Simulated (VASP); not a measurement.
Input of a VASP 6.6.1 run:

INCAR

```
ALGO = Fast
EDIFF = 1E-6
EDIFFG = -0.01
ENCUT = 600
GGA = PS
IBRION = 2
ISIF = 3
ISMEAR = 0
LASPH = T
LCHARG = F
LREAL = F
LWAVE = F
NELM = 80
NSW = 100
PREC = Accurate
SIGMA = 0.15
```

File KPOINTS:

```
k-points
0
Gamma
  12 12 12
```

The input POSCAR:

```
Si2Ni
1.0
   -0.0852558624      2.5576558733      2.5295397367
    2.7504612378     -0.1282954879      2.5725793622
    2.7741243525      2.6243586134     -0.1519586026
Si Ni
2 1
Direct
    0.2527858124      0.2505081646      0.2500262243
    0.7486708596      0.7499710740      0.7481958665
   -0.0014566720     -0.0004792386      0.0017779091
```

Potentials or basis: VASP PAW PBE potentials, release 64 (Si, Ni).

Run with:

```sh
$ cat potpaw_PBE.64/Si/POTCAR potpaw_PBE.64/Ni/POTCAR > POTCAR
$ mpirun -np 1 vasp_std > vasp.out
```

(1) What does it give for the space group after relaxing (to 0.1 Å)?

(2) Estimate the band gap on the k mesh.

(3) Estimate the relaxed cell.

(4) Estimate the relaxed volume.

## Answers

(1) Fm-3m (No. 225).

(2) zero (bands 9 and 10 overlap by 2.14 eV).

(3) a = 3.811 Å, b = 3.812 Å, c = 3.813 Å, α = 59.97°, β = 59.99°, γ = 60.00°.

(4) 13.05 Å³/atom.

Caveat: the PAW data sets were made with another functional, which shifts forces and pressure a little.

Time and hardware: the PBEsol cell relaxation behind this (3 atoms in its input) took 1.8 h on one MPI rank of virtual AMD Turin. The host was shared with other jobs, which can slow a run.
